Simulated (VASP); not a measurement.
# MgS (P1) in VASP: relaxation of cell and atoms with PBE

Aim: the relaxation of cell and atoms of MgS with PBE.

Program: VASP 6.6.1. These are calculated values, not measurements. Logs are shortened: lines on timing, memory, paths and dates and some standing lists are left out, and cuts for length are marked.

## 1. The cell of the first run

The typed cell holds 8 atoms: a = 3.728 Å, b = 6.479 Å, c = 6.424 Å, α = 109.58°, β = 88.74°, γ = 90.64°.

## 2. Relaxation of cell and atoms, PBE

INCAR

```
SYSTEM = MgS
PREC = Accurate
ENCUT = 600
EDIFF = 1E-7
ISMEAR = 0
SIGMA = 0.1
LREAL = .False.
LASPH = .True.
NELM = 120
ALGO = Normal
ISIF = 3
LWAVE = .False.
LCHARG = .False.
GGA = PE
IBRION = 2
NSW = 80
EDIFFG = -0.025
GGA_COMPAT = .False.
NELMIN = 4
```

KPOINTS

```
Automatic mesh
0
Gamma
  4 2 2
  0 0 0
```

POSCAR

```
MgS
1.0
   -0.0378373083      2.6480530913      2.6234886605
    5.2876445727      2.6213665873     -2.6724767732
   -5.2542388905      2.6636355218     -2.5633964743
Mg S
4 4
Direct
    0.0045817083      0.2591838719      0.7251471440
    0.5049885213      0.7612718311      0.7604044191
    0.5191481525      0.2362595005      0.2701143289
    0.0071375236      0.7206435446      0.2170957984
   -0.0299383018      0.0342783553      0.9899475034
    0.4967069738      0.4996143323      1.0070970752
    0.5366505066     -0.0026023863      0.5292809944
   -0.0392750843      0.4913509506      0.5009127365
```

Potentials or basis: VASP PAW PBE potentials, release 64 (Mg, S).

Run with:

```console
$ cat potpaw_PBE.64/Mg/POTCAR potpaw_PBE.64/S/POTCAR > POTCAR
$ mpirun -np 1 vasp_std > vasp.out
```

OUTCAR:

```text
SYSTEM = MgS
   PREC = Accurate
   ENCUT = 600
   EDIFF = 1E-7
   ISMEAR = 0
   LREAL = .False.
   LASPH = .True.
   NELM = 120
   ISIF = 3
   GGA = PE
   IBRION = 2
   NSW = 80
   EDIFFG = -0.025
   NELMIN = 4

 ion  position               nearest neighbor table
   1  0.005  0.259  0.725-   8 2.42   7 2.47   5 2.58   7 2.63   6 2.70   6 2.70   3 3.42   3 3.43
                             4 3.55
   2  0.505  0.761  0.760-   7 2.46   5 2.57   8 2.59   6 2.68   5 2.74   8 2.84   4 3.52   4 3.60

   3  0.519  0.236  0.270-   8 2.46   5 2.47   7 2.63   8 2.75   5 2.77   6 2.78   1 3.42   1 3.43

   4  0.007  0.721  0.217-   6 2.42   6 2.50   8 2.71   7 2.80   5 2.88   7 2.97   2 3.52   1 3.55
                             2 3.60
   5  0.970  0.034  0.990-   3 2.47   2 2.57   1 2.58   2 2.74   3 2.77   4 2.88
   6  0.497  0.500  0.007-   4 2.42   4 2.50   2 2.68   1 2.70   1 2.70   3 2.78
   7  0.537  0.997  0.529-   2 2.46   1 2.47   3 2.63   1 2.63   4 2.80   4 2.97
   8  0.961  0.491  0.501-   1 2.42   3 2.46   2 2.59   4 2.71   3 2.75   2 2.84

  LATTYP: Found a triclinic cell.
 ALAT       =     6.4244051862
 B/A-ratio  =     1.1450524185
 C/A-ratio  =     1.6470316299
 COS(alpha) =     0.0042109824
 COS(beta)  =     0.4174568500
 COS(gamma) =     0.8621668150

  Lattice vectors:

 A1 = (   5.2542388905,  -2.6636355218,   2.5633964743)
 A2 = (   5.2164015822,  -0.0155824305,   5.1868851348)
 A3 = (   0.0422689344, -10.5811082917,  -0.0111040735)

Analysis of symmetry for initial positions (statically):
=====================================================================
 Subroutine PRICEL returns:
 Original cell was already a primitive cell.

 Routine SETGRP: Setting up the symmetry group for a
 triclinic supercell.

 Subroutine GETGRP returns: Found  1 space group operations
 (whereof  1 operations were pure point group operations)
 out of a pool of  2 trial point group operations.

The static configuration has the point symmetry C_1 .

Analysis of symmetry for dynamics (positions and initial velocities):
=====================================================================
 Subroutine PRICEL returns:
 Original cell was already a primitive cell.

 Routine SETGRP: Setting up the symmetry group for a
 triclinic supercell.

 Subroutine GETGRP returns: Found  1 space group operations
 (whereof  1 operations were pure point group operations)
 out of a pool of  2 trial point group operations.

The dynamic configuration has the point symmetry C_1 .

 Subroutine INISYM returns: Found  1 space group operations
 (whereof  1 operations are pure point group operations),
 and found     1 'primitive' translations

----------------------------------------------------------------------------------------

                                     Primitive cell

  volume of cell :     146.1452

  direct lattice vectors                    reciprocal lattice vectors
    -0.037837308  2.648053091  2.623488661     0.002729492  0.188826983  0.190616185
     5.287644573  2.621366587 -2.672476773     0.094262595  0.094983799 -0.094513654
    -5.254238890  2.663635522 -2.563396474    -0.095480276  0.094227894 -0.096487241

  length of vectors
     3.727775421  6.478648008  6.424405186     0.268323703  0.163829758  0.165242751

  position of ions in fractional coordinates (direct lattice)
     0.004581708  0.259183872  0.725147144
     0.504988521  0.761271831  0.760404419
     0.519148153  0.236259500  0.270114329
     0.007137524  0.720643545  0.217095798
     0.970061698  0.034278355  0.989947503
     0.496706974  0.499614332  0.007097075
     0.536650507  0.997397614  0.529280994
     0.960724916  0.491350951  0.500912736

  ion indices of the primitive-cell ions
   primitive index   ion index
                 1           1
                 2           2
                 3           3
                 4           4
                 5           5
                 6           6
                 7           7
                 8           8

----------------------------------------------------------------------------------------

 KPOINTS: Automatic mesh

Automatic generation of k-mesh.
 Grid dimensions read from file:
 generate k-points for:    4    2    2

 Generating k-lattice:

  Cartesian coordinates                     Fractional coordinates (reciprocal lattice)
     0.000682373  0.047206746  0.047654046     0.250000000  0.000000000  0.000000000
     0.047131297  0.047491900 -0.047256827     0.000000000  0.500000000 -0.000000000
    -0.047740138  0.047113947 -0.048243621     0.000000000  0.000000000  0.500000000

  Length of vectors
     0.067080926  0.081914879  0.082621376

  Shift w.r.t. Gamma in fractional coordinates (k-lattice)
     0.000000000  0.000000000  0.000000000

 Subroutine IBZKPT returns following result:
 ===========================================

 Found     12 irreducible k-points:

 Following reciprocal coordinates:
            Coordinates               Weight
  0.000000  0.000000  0.000000      1.000000
  0.250000 -0.000000  0.000000      2.000000
  0.500000 -0.000000  0.000000      1.000000
  0.000000  0.500000  0.000000      1.000000
  0.250000  0.500000 -0.000000      2.000000
  0.500000  0.500000 -0.000000      1.000000
  0.000000 -0.000000  0.500000      1.000000
  0.250000 -0.000000  0.500000      2.000000
  0.500000 -0.000000  0.500000      1.000000
  0.000000  0.500000  0.500000      1.000000
  0.250000  0.500000  0.500000      2.000000
  0.500000  0.500000  0.500000      1.000000
   k-points           NKPTS =     12   k-points in BZ     NKDIM =     12   number of bands    NBANDS=     21
   number of dos      NEDOS =    301   number of ions     NIONS =      8
   total plane-waves  NPLWV =  87480
   dimension x,y,z NGX =    30 NGY =   54 NGZ =   54
   dimension x,y,z NGXF=    60 NGYF=  108 NGZF=  108
   ions per type =               4   4
   NGX,Y,Z   is equivalent  to a cutoff of  13.38, 13.86, 13.97 a.u.
   NGXF,Y,Z  is equivalent  to a cutoff of  26.76, 27.71, 27.95 a.u.
 SYSTEM =  MgS
   PREC   = accura    normal or accurate (medium, high low for compatibility)
   ISTART =      0    job   : 0-new  1-cont  2-samecut
   ICHARG =      2    charge: 1-file 2-atom 10-const
   ISPIN  =      1    spin polarized calculation?
   LNONCOLLINEAR =      F non collinear calculations
   LSORBIT =      F    spin-orbit coupling
   LASPH  =      T    aspherical Exc in radial PAW
   ENCUT  =  600.0 eV  44.10 Ry    6.64 a.u.   7.45 12.94 12.83*2*pi/ulx,y,z
   NELM   =    120;   NELMIN=  4; NELMDL= -5     # of ELM steps
   EDIFF  = 0.1E-06   stopping-criterion for ELM
   LREAL  =      F    real-space projection
   EDIFFG = -.3E-01   stopping-criterion for IOM
   NSW    =     80    number of steps for IOM
   IBRION =      2    ionic relax: 0-MD 1-quasi-New 2-CG
   NFREE  =      1    steps in history (QN), initial steepest desc. (CG)
   ISIF   =      3    stress and relaxation
   ISYM   =      2    0-nonsym 1-usesym 2-fastsym
   POTIM  = 0.5000    time-step for ionic-motion
   TEBEG  =    0.0;   TEEND  =   0.0 temperature during run
   PSTRESS=    0.0 pullay stress
   NELECT =      32.0000    total number of electrons
   NUPDOWN=      -1.0000    fix difference up-down
   EMIN   =  10.00;   EMAX   =-10.00  energy-range for DOS
   EFERMI =   0.00;   METHOD = LEGACY
   ISMEAR =     0;   SIGMA  =   0.10  broadening in eV -4-tet -1-fermi 0-gaus
   EFERMI_NEDOS =   21; number of points for ismear=-14 and -15
   IALGO  =     38    algorithm
   IMIX   =      4    mixing-type and parameters
     AMIX     =   0.40;   BMIX     =  1.00
     AMIX_MAG =   1.60;   BMIX_MAG =  1.00
  volume/ion in A,a.u.               =      18.27       123.28
  Fermi-wavevector in a.u.,A,eV,Ry     =   0.986726  1.864642 13.247019  0.973628
  Thomas-Fermi vector in A             =   2.118128
   LORBIT       =      0    0 simple, 1 ext, 2 COOP (PROOUT), +10 PAW based schemes
   GGA     = PE    functional components
   LHFCALC =     F    Hartree Fock is set to
   AEXX    =    0.0000 exact exchange contribution
   IVDW    =     0    specifies the selected vdW correction
   LEPSILON=     F    determine dielectric tensor
   LRPA    =     F    only Hartree local field effects (RPA)
 conjugate gradient relaxation of ions
 non-spin polarized calculation
 Gauss-broadening in eV      SIGMA  =   0.10
  energy-cutoff  :      600.00
  volume of cell :      146.15
 maximum number of plane-waves:      4890
 NGX is ok and might be reduce to    30

--------------------------------------- Ionic step        1  -------------------------------------------

 number of electron      31.9999999 magnetization

 Free energy of the ion-electron system (eV)
  ---------------------------------------------------
  ext. energy  EPLUGINS =         0.00000000
  ---------------------------------------------------
  free energy    TOTEN  =       -33.25373553 eV

  energy without entropy =      -33.25373553  energy(sigma->0) =      -33.25373553

------------------------ aborting loop because EDIFF is reached ----------------------------------------

  FORCE on cell =-STRESS in cart. coord.  units (eV):
  Direction    XX          YY          ZZ          XY          YZ          ZX
  --------------------------------------------------------------------------------------
  -------------------------------------------------------------------------------------
  Total       -0.0599062      0.7706840      0.1861927      0.1501591     -0.1235944      1.1653470
  in kB       -0.6567469      8.4489419      2.0412146      1.6461807     -1.3549548     12.7755980
  external PRESSURE =       3.2778032 kB  Pullay stress =       0.0000000 kB
[... 107 lines left out ...]
  FREE ENERGIE OF THE ION-ELECTRON SYSTEM (eV)
  ---------------------------------------------------
  free  energy   TOTEN  =       -33.7599818824 eV

  energy  without entropy=      -33.7599818824  energy(sigma->0) =      -33.75998188

[... ionic steps 4 to 11 ...]

--------------------------------------- Ionic step       12  -------------------------------------------

 number of electron      32.0000000 magnetization

------------------------ aborting loop because EDIFF is reached ----------------------------------------

  FORCE on cell =-STRESS in cart. coord.  units (eV):
  Direction    XX          YY          ZZ          XY          YZ          ZX
  --------------------------------------------------------------------------------------
  -------------------------------------------------------------------------------------
  Total        0.1208419      0.0082761      0.0767643      0.0012236      0.0047593     -0.0294705
  in kB        1.3579301      0.0930008      0.8626185      0.0137504      0.0534817     -0.3311670
  external PRESSURE =       0.7711831 kB  Pullay stress =       0.0000000 kB
[... 69 lines left out ...]
  energy  without entropy=      -33.9219158100  energy(sigma->0) =      -33.92191581

--------------------------------------- Ionic step       14  -------------------------------------------

 number of electron      31.9999999 magnetization

 Free energy of the ion-electron system (eV)
  ---------------------------------------------------
  ext. energy  EPLUGINS =         0.00000000
  ---------------------------------------------------
  free energy    TOTEN  =       -33.92240240 eV

  energy without entropy =      -33.92240240  energy(sigma->0) =      -33.92240240

 E-fermi :   4.0679     XC(G=0):  -9.6247

 val. band max:        3.6161759601   @ k =   0.0000   0.0000   0.0000
 cond. band min:       6.3301224419   @ k =   0.0000   0.0000   0.0000
 fundamental gap:      2.7139464818
 Fermi energy:         4.0679121359

 k-point     1 :       0.0000    0.0000    0.0000
  band No.  band energies     occupation
      1      -8.9763      2.00000
      2      -7.7063      2.00000
      3      -7.7045      2.00000
      4      -7.3361      2.00000
      5      -1.1493      2.00000
      6      -1.1470      2.00000
[... 312 lines left out ...]
  FREE ENERGIE OF THE ION-ELECTRON SYSTEM (eV)
  ---------------------------------------------------
  free  energy   TOTEN  =       -33.9224023984 eV

  energy  without entropy=      -33.9224023983  energy(sigma->0) =      -33.92240240

 reached required accuracy - stopping structural energy minimisation
```

It took 8.2 min on 1 thread of Intel Xeon 8481C, shared host; peak memory 0.3 GiB.

Results:

- Free energy: -33.9224 eV
- Relaxed volume: 17.87 Å³/atom
- Relaxed cell: a = 3.702 Å, b = 6.397 Å, c = 6.394 Å, α = 109.28°, β = 89.99°, γ = 90.03°
- Space group after relaxing (to 0.1 Å): Fm-3m (No. 225)
- Energy gained by relaxing: 83.6 meV/atom
- Ionic steps: 14
- Pressure after relaxing: -0.1 GPa
- Largest force after relaxing: 0.024 eV/Å
- Band gap on the k mesh: 2.71 eV

Forces on the atoms (eV/Å):
```
Mg   0.001  0.012 -0.017
Mg   0.001 -0.005  0.008
Mg  -0.011 -0.014  0.016
Mg  -0.002  0.004 -0.017
S    0.017  0.002  0.013
S   -0.005 -0.005 -0.007
S   -0.005  0.005 -0.012
S    0.003  0.000  0.016
```

Stress tensor (GPa, compression positive):
```
-0.16  0.00  0.03
 0.00 -0.07 -0.01
 0.03 -0.01 -0.11
```

The path:
```csv
step,energy change (eV),largest force (eV/Å),pressure (GPa),volume (Å³)
1,0.0000,1.4781,0.33,146.15
2,-0.3024,0.9927,-0.95,146.93
3,-0.5062,0.5447,-2.27,148.33
4,-0.5888,0.5248,1.14,141.12
5,-0.5893,0.5256,0.89,141.58
6,-0.6368,0.2839,0.48,142.02
7,-0.6471,0.1944,0.26,142.34
8,-0.6592,0.1276,-0.30,143.34
9,-0.6613,0.0862,-0.63,143.97
10,-0.6654,0.0760,0.32,142.14
11,-0.6660,0.0681,0.07,142.60
12,-0.6677,0.0438,0.08,142.58
13,-0.6682,0.0329,0.09,142.56
14,-0.6687,0.0239,-0.11,142.94
```

Final structure:
```cif
data_structure
_symmetry_space_group_name_H-M 'P 1'
_symmetry_Int_Tables_number 1
_cell_length_a 3.7022
_cell_length_b 6.3969
_cell_length_c 6.3939
_cell_angle_alpha 109.277
_cell_angle_beta 89.995
_cell_angle_gamma 90.031
_cell_volume 142.94
loop_
_atom_site_label
_atom_site_type_symbol
_atom_site_fract_x
_atom_site_fract_y
_atom_site_fract_z
_atom_site_occupancy
Mg1 Mg 0.00102 0.24825 0.74856 1
Mg2 Mg 0.49894 0.75124 0.75122 1
Mg3 Mg 0.49897 0.25185 0.25123 1
Mg4 Mg 0.00152 0.74869 0.24866 1
S1 S 0.99886 0.00058 0.00112 1
S2 S 0.50107 0.49926 0.99915 1
S3 S 0.50076 0.99923 0.49907 1
S4 S 0.99886 0.50090 0.50098 1
```

Levels at points of the mesh, in eV from the valence-band top:
```csv
k point,band 12,band 13,band 14,band 15,band 16,band 17,band 18,band 19,band 20,band 21
"(0.00, 0.00, 0.00)",-0.58,-0.57,-0.02,0.00,0.00,2.71,3.58,4.42,4.51,4.51
"(0.50, 0.00, 0.00)",-2.35,-2.31,-2.29,-0.63,-0.62,5.20,5.20,5.62,5.64,7.46
"(0.00, 0.50, 0.00)",-1.20,-0.32,-0.32,-0.32,-0.31,4.35,4.36,4.89,4.89,6.70
"(0.50, 0.50, 0.00)",-2.16,-1.19,-1.19,-1.18,-1.18,4.37,4.37,4.37,4.37,6.70
"(0.00, 0.00, 0.50)",-1.19,-0.32,-0.32,-0.32,-0.32,4.36,4.36,4.89,4.89,6.70
"(0.50, 0.00, 0.50)",-2.17,-1.18,-1.18,-1.18,-1.18,4.37,4.37,4.37,4.38,6.69
"(0.00, 0.50, 0.50)",-0.96,-0.96,-0.96,-0.63,-0.62,4.94,4.94,5.61,5.65,5.65
"(0.50, 0.50, 0.50)",-1.64,-0.59,-0.58,-0.58,-0.57,2.73,2.73,4.43,4.43,4.52
```

Caveat: the k points lie up to 0.52 Å⁻¹ apart in the final cell. A k mesh can miss the band edges.
